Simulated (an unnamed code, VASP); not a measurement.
**TaSi6Ni8: VASP beside the unnamed code**

Contents of INCAR:

```
SYSTEM = TaSi6Ni8
ALGO     = Normal         ! electronic algorithm
EDIFF    = 1E-6           ! SCF threshold, eV
ENCUT    = 520            ! plane-wave cutoff, eV
GGA      = PS             ! functional
GGA_COMPAT= .FALSE.      
ISIF     = 2              ! what is computed and relaxed
ISMEAR   = 1              ! smearing method
LASPH    = .TRUE.         ! aspherical terms in the spheres
LCHARG   = .FALSE.        ! write CHGCAR
LREAL    = .FALSE.        ! projectors in reciprocal space
LWAVE    = .FALSE.        ! write WAVECAR
NBANDS   = 70             ! bands
NELM     = 120            ! most SCF steps
PREC     = Accurate       ! precision mode
SIGMA    = 0.1            ! smearing width, eV
```

The input KPOINTS:

```
k-points
0
G
  4 4 4
  0 0 0
```

File POSCAR:

```
TaSi6Ni8
1.0
    0.0000000000      3.3970616600      5.5985036000
    5.1384092200      0.0000000000      5.5985036000
    5.1384092200      3.3970616600      0.0000000000
Si Ta Ni
6 1 8
Direct
    0.2719581700      0.3548864800      0.4860327700
    0.7608042000      0.8040742900      1.0255174300
    0.2535439300      0.1899126500     -0.0174069900
    0.7411948100      0.6381472300      0.5230429200
    0.6587251800      0.2396627400      0.0975400100
    0.3542671900      0.7545977400      0.9083501600
    0.0089413100      0.9950771000      0.5030552200
    0.2048583100      0.5148006500     -0.0096826900
    0.6959004300      0.9168701500      0.6059776400
    0.3213447200      0.0746722800      0.4024417900
    0.8082194800      0.4791172000      1.0169368500
    0.0171886100      0.7979443200      0.2235648300
    0.5749677400      0.2520266300      0.7376276500
    0.4392640300      0.7420297100      0.2688488700
    0.9976977200      0.1946707300      0.7858509000
```

Input for the unnamed code:

```yaml
crystal:
  lattice:
    - [0.0, 3.39706166, 5.5985036]
    - [5.13840922, 0.0, 5.5985036]
    - [5.13840922, 3.39706166, 0.0]
  atoms:
    - { symbol: Si, position: [0.27195817, 0.35488648, 0.48603277] }
    - { symbol: Si, position: [0.7608042, 0.80407429, 1.02551743] }
    - { symbol: Si, position: [0.25354393, 0.18991265, -0.01740699] }
    - { symbol: Si, position: [0.74119481, 0.63814723, 0.52304292] }
    - { symbol: Ta, position: [0.00894131, 0.9950771, 0.50305522] }
    - { symbol: Si, position: [0.65872518, 0.23966274, 0.09754001] }
    - { symbol: Si, position: [0.35426719, 0.75459774, 0.90835016] }
    - { symbol: Ni, position: [0.20485831, 0.51480065, -0.00968269] }
    - { symbol: Ni, position: [0.69590043, 0.91687015, 0.60597764] }
    - { symbol: Ni, position: [0.32134472, 0.07467228, 0.40244179] }
    - { symbol: Ni, position: [0.80821948, 0.4791172, 1.01693685] }
    - { symbol: Ni, position: [0.01718861, 0.79794432, 0.22356483] }
    - { symbol: Ni, position: [0.57496774, 0.25202663, 0.73762765] }
    - { symbol: Ni, position: [0.43926403, 0.74202971, 0.26884887] }
    - { symbol: Ni, position: [0.99769772, 0.19467073, 0.7858509] }
basis:
  ecutwfc: 420
  xc_grid: 2
hamiltonian:
  xc: pbesol
  pseudopotentials: { kind: paw, paw: { folder: soft_1 } }
kpoints:
  mp_grid: { grid: [4, 4, 4] }
scf:
  occupations: { method: methfessel_paxton, width: 0.1 }
  max_iter: 190
output:
  forces: true
  eigenvalues: true
checkpoint:
  write: "../q0.top.pbesol.run"
  compress: false
  write_wavefunctions: false
  write_every: 100000
```

Alike in both runs: task single point; functional PBEsol; k mesh 4 × 4 × 4; occupations methfessel-paxton of order 1, width 0.1 eV; no spin polarisation.

|  | VASP | unnamed code |
| --- | --- | --- |
| version | VASP 6.6.1 | unnamed code |
| potentials or method | VASP PAW PBE potentials, release 64 (Si, Ta_pv, Ni), cutoff 520 eV | plane-wave PAW DFT |
| valence electrons in the cell | 115 | 181 |

|  | VASP | unnamed code | unnamed code less VASP |
| --- | --- | --- | --- |
| rms of the force components (eV/Å) | 0.044 | 0.048 | +0.0036 |

VASP's potentials were made for PBE, not for PBEsol, and the unnamed code warns of the same on its side. VASP's potentials hold 115 valence electrons a cell and the unnamed code's 181, so a difference there can come from the potentials and not from the codes.

Spin-orbit coupling is off throughout.

Run times:

- unnamed code: 15 s of wall time on 8 threads of an Arm Neoverse V1, started by `dft run input.yaml --threads 8 --pin off --max-ram 19783MiB --backend cpu --events-out ev --progress --plain --runs-dir out`.

Each time is that of a single run on a host shared with other jobs, which can slow it. A run may also have computed things that aren't shown. The unnamed code was a development build.
